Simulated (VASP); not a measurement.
# TiAl2 (Cmmm) in VASP: electric field gradients with LDA

Aim: the electric field gradients of TiAl2 with LDA.

Program: VASP 6.6.1. These are calculated values, not measurements. Logs are shortened: lines on timing, memory, paths and dates and some standing lists are left out, and cuts for length are marked.

### Step 1. The cell of the first run

The structure is orthorhombic, space group Cmmm (No. 65). The conventional cell has a = 3.870 Å, b = 11.957 Å, c = 3.927 Å, α = 90.00°, β = 90.00°, γ = 90.00°. Ti (site symmetry m2m) has 10 Al at 2.69 to 2.83 Å and 2 Ti at 2.96 Å within 3.5 Å. Al (site symmetry mmm) has 4 Ti at 2.69 Å and 8 Al at 2.76 to 2.85 Å within 3.5 Å. Within 3.5 Å of Al (site symmetry m2m) lie 6 Al at 2.67 to 2.85 Å and 6 Ti at 2.76 to 2.83 Å. Al (site symmetry mmm) has 4 Ti at 2.71 Å and 8 Al at 2.76 to 2.83 Å within 3.6 Å.

### Step 2. Electric field gradients, LDA

INCAR reads:

```
PREC     = Accurate       # precision mode
ENCUT    = 400            # plane-wave cutoff, eV
EDIFF    = 1E-8           # SCF threshold, eV
ISMEAR   = -1             # smearing method
SIGMA    = 0.15           # smearing width, eV
LREAL    = F              # projectors in reciprocal space
LASPH    = T              # aspherical terms in the spheres
NELM     = 120            # most SCF steps
ALGO     = Normal         # electronic algorithm
ISIF     = 2              # what is computed and relaxed
LWAVE    = F              # write WAVECAR
LCHARG   = F              # write CHGCAR
GGA      = CA             # functional
LEFG     = T            
NBANDS   = 27             # bands
GGA_COMPAT= F
```

KPOINTS reads:

```
Automatic mesh
0
Gamma
  10 10 10
```

POSCAR reads:

```
TiAl2
1.0
    1.9351437893     -5.9782516277      0.0000000000
    1.9351437893      5.9782516277      0.0000000000
    0.0000000000      0.0000000000      3.9266063367
Ti Al
2 4
Direct
    0.6561106339      0.3438893661      0.0000000000
    0.3438893661      0.6561106339      0.0000000000
    0.0000000000      0.0000000000      0.0000000000
    0.8269956921      0.1730043079      0.5000000000
    0.1730043079      0.8269956921      0.5000000000
    0.5000000000      0.5000000000      0.5000000000
```

Potentials or basis: VASP PAW LDA potentials, release 64 (Ti_sv, Al).

The run is started by

```
$ cat potpaw_LDA.64/Ti_sv/POTCAR potpaw_LDA.64/Al/POTCAR > POTCAR
$ mpirun -np 1 vasp_std > vasp.out
```

OUTCAR:

```text
PREC = Accurate
   ENCUT = 400
   EDIFF = 1E-8
   ISMEAR = -1
   LREAL = F
   LASPH = T
   NELM = 120
   ISIF = 2
   GGA = CA

 ion  position               nearest neighbor table
   1  0.656  0.344  0.000-   3 2.69   3 2.69   6 2.71   6 2.71   5 2.76   5 2.76   5 2.76   5 2.76
                             4 2.83   4 2.83
   2  0.344  0.656  0.000-   3 2.69   3 2.69   6 2.71   6 2.71   4 2.76   4 2.76   4 2.76   4 2.76
                             5 2.83   5 2.83
   3  0.000  0.000  0.000-   1 2.69   2 2.69   1 2.69   2 2.69   6 2.76   6 2.76   6 2.76   6 2.76
                             4 2.85   4 2.85   5 2.85   5 2.85
   4  0.827  0.173  0.500-   5 2.67   5 2.67   2 2.76   2 2.76   2 2.76   2 2.76   6 2.83   6 2.83
                             1 2.83   1 2.83   3 2.85   3 2.85
   5  0.173  0.827  0.500-   4 2.67   4 2.67   1 2.76   1 2.76   1 2.76   1 2.76   6 2.83   6 2.83
                             2 2.83   2 2.83   3 2.85   3 2.85
   6  0.500  0.500  0.500-   1 2.71   2 2.71   1 2.71   2 2.71   3 2.76   3 2.76   3 2.76   3 2.76
                             5 2.83   4 2.83   5 2.83   4 2.83

  LATTYP: Found a base centered orthorhombic cell.
 ALAT       =     3.8702875786
 B/A-ratio  =     3.0893061594
 C/A-ratio  =     1.0145515693

  Lattice vectors:

 A1 = (   1.9351437893,  -5.9782516277,   0.0000000000)
 A2 = (   1.9351437893,   5.9782516277,   0.0000000000)
 A3 = (   0.0000000000,   0.0000000000,   3.9266063367)

Analysis of symmetry for initial positions (statically):
=====================================================================
 Subroutine PRICEL returns:
 Original cell was already a primitive cell.

 Routine SETGRP: Setting up the symmetry group for a
 base centered orthorhombic supercell.

 Subroutine GETGRP returns: Found  8 space group operations
 (whereof  8 operations were pure point group operations)
 out of a pool of  8 trial point group operations.

The static configuration has the point symmetry D_2h.

Analysis of symmetry for dynamics (positions and initial velocities):
=====================================================================
 Subroutine PRICEL returns:
 Original cell was already a primitive cell.

 Routine SETGRP: Setting up the symmetry group for a
 base centered orthorhombic supercell.

[... 169 lines left out ...]
      1     -47.0879      2.00000
      2     -47.0522      2.00000
      3     -23.8436      2.00000
      4     -23.8233      2.00000
      5     -23.8052      2.00000
      6     -23.7951      2.00000
[... 709 lines left out ...]
     26      12.1502      0.00000
     27      12.2860      0.00000

 [... further k-points ...]

------------------------ aborting loop because EDIFF is reached ----------------------------------------

  FORCE on cell =-STRESS in cart. coord.  units (eV):
  Direction    XX          YY          ZZ          XY          YZ          ZX
  --------------------------------------------------------------------------------------
  -------------------------------------------------------------------------------------
  Total       -0.0221080     -0.0249091     -0.0341354      0.0000000      0.0000000      0.0000000
  in kB       -0.3898754     -0.4392718     -0.6019780      0.0000000      0.0000000      0.0000000
  external PRESSURE =      -0.4770417 kB  Pullay stress =       0.0000000 kB

 VOLUME and BASIS-vectors are now :
 -----------------------------------------------------------------------------
  energy-cutoff  :      400.00
  volume of cell :       90.85
      direct lattice vectors                 reciprocal lattice vectors
     1.935143789 -5.978251628  0.000000000     0.258378733 -0.083636493  0.000000000
     1.935143789  5.978251628  0.000000000     0.258378733  0.083636493  0.000000000
     0.000000000  0.000000000  3.926606337     0.000000000  0.000000000  0.254672843

 POSITION                                       TOTAL-FORCE (eV/Angst)
 -----------------------------------------------------------------------------------
      1.93514     -1.86654      0.00000         0.000000     -0.001452      0.000000
      1.93514      1.86654      0.00000         0.000000      0.001452     -0.000000
      0.00000      0.00000      0.00000         0.000000     -0.000000      0.000000
      1.93514     -3.90973      1.96330         0.000000     -0.007768      0.000000
      1.93514      3.90973      1.96330         0.000000      0.007768      0.000000
      1.93514      0.00000      1.96330        -0.000000     -0.000000      0.000000
 -----------------------------------------------------------------------------------
    total drift:                               -0.000000      0.000000     -0.000000

  FREE ENERGIE OF THE ION-ELECTRON SYSTEM (eV)
  ---------------------------------------------------
  free  energy   TOTEN  =       -36.6556938504 eV

  energy  without entropy=      -36.4436200460  energy(sigma->0) =      -36.54965695

 Electric field gradients (V/A^2)
---------------------------------------------------------------------
 ion       V_xx      V_yy      V_zz      V_xy      V_xz      V_yz
---------------------------------------------------------------------
   1       1.058   -16.238    15.180    -0.000    -0.000     0.000
   2       1.058   -16.238    15.180     0.000    -0.000     0.000
   3     -19.561    -6.313    25.874    -0.000     0.000     0.000
   4      -1.065    16.772   -15.707     0.000     0.000     0.000
   5      -1.065    16.772   -15.707    -0.000     0.000     0.000
   6      27.792    -8.267   -19.525    -0.000     0.000    -0.000
---------------------------------------------------------------------

 Electric field gradients after diagonalization (V/A^2)
 (convention: |V_zz| > |V_xx| > |V_yy|)
----------------------------------------------------------------------
 ion       V_xx      V_yy      V_zz     asymmetry (V_yy - V_xx)/ V_zz
----------------------------------------------------------------------
   1      15.180     1.058   -16.238       0.870
   2      15.180     1.058   -16.238       0.870
   3     -19.561    -6.313    25.874       0.512
   4     -15.707    -1.065    16.772       0.873
   5     -15.707    -1.065    16.772       0.873
   6     -19.525    -8.267    27.792       0.405
----------------------------------------------------------------------

           NMR quadrupolar parameters

 Cq : quadrupolar parameter    Cq=e*Q*V_zz/h
 eta: asymmetry parameters     (V_yy - V_xx)/ V_zz
 Q  : nuclear electric quadrupole moment in mb (millibarn)
----------------------------------------------------------------------
 ion       Cq(MHz)       eta       Q (mb)
----------------------------------------------------------------------
   1      -0.039       0.870       1.000
   2      -0.039       0.870       1.000
   3       0.063       0.512       1.000
   4       0.041       0.873       1.000
   5       0.041       0.873       1.000
   6       0.067       0.405       1.000
----------------------------------------------------------------------
```

stdout:

```text
POSCAR found type information on POSCAR TiAl
 POSCAR found :  2 types and       6 ions
 scaLAPACK will be used
 LDA part: xc-table for (Slater(with rela. corr.)+CA(PZ))
 , standard interpolation
 POSCAR, INCAR and KPOINTS ok, starting setup
 FFT: planning ... GRIDC
 FFT: planning ... GRID_SOFT
 FFT: planning ... GRID
 WAVECAR not read
 entering main loop
ion   1

ion   2

ion   3

ion   4

ion   5

ion   6
```

It took 6.9 min on 1 thread of Oxide Virtual Turin-like, shared host; peak memory 0.33 GiB.

What came out:

```yaml
Free_energy: -36.6557 eV
Pressure: 0.0 GPa
Largest_force: 0.008 eV/Å
Band_gap_on_the_k_mesh: zero (bands 18 and 19 overlap by 1.57 eV)
Largest_electric_field_gradient_by_atom: Ti -16.2; Al +25.9, +16.8, +27.8 (each value once) V/Å²
```

Forces in eV/Å, atoms in the order of the input:
```
Ti   0.000 -0.001  0.000
Ti   0.000  0.001  0.000
Al   0.000  0.000  0.000
Al   0.000 -0.008  0.000
Al   0.000  0.008  0.000
Al   0.000  0.000  0.000
```

Levels at points of the mesh, in eV from the Fermi level:
```
           k point  band 14  band 15  band 16  band 17  band 18  band 19  band 20  band 21  band 22  band 23
(0.00, 0.00, 0.00)    -1.81    -1.66    -0.70    -0.57    -0.55     0.35     0.57     0.88     0.99     1.04
(0.50, 0.00, 0.00)    -1.99    -1.70    -1.33    -1.05    -0.28     0.82     1.19     1.35     1.44     1.80
(0.50, 0.50, 0.00)    -2.00    -1.82    -1.29    -0.71    -0.55     0.21     1.19     1.24     1.32     1.64
(0.00, 0.00, 0.50)    -2.55    -1.63    -0.90    -0.22     0.05     0.54     1.05     1.14     1.37     1.39
(0.50, 0.00, 0.50)    -3.63    -2.42    -1.76    -1.55    -1.17    -0.58     1.28     1.34     1.34     1.58
(0.50, 0.50, 0.50)    -2.20    -2.06    -0.90     0.02     0.83     0.96     1.37     1.51     1.78     1.80
```

Electric field gradients, principal values (V/Å²):
| atom | least | middle | greatest (by size) |
| --- | --- | --- | --- |
| 1 Ti | 1.058 | 15.180 | -16.238 |
| 2 Ti | 1.058 | 15.180 | -16.238 |
| 3 Al | -6.313 | -19.561 | 25.874 |
| 4 Al | -1.065 | -15.707 | 16.772 |
| 5 Al | -1.065 | -15.707 | 16.772 |
| 6 Al | -8.267 | -19.525 | 27.792 |

Caveat: without QUAD_EFG the Cq values of the log hold for a quadrupole moment of 1 mb, not for the nuclei.
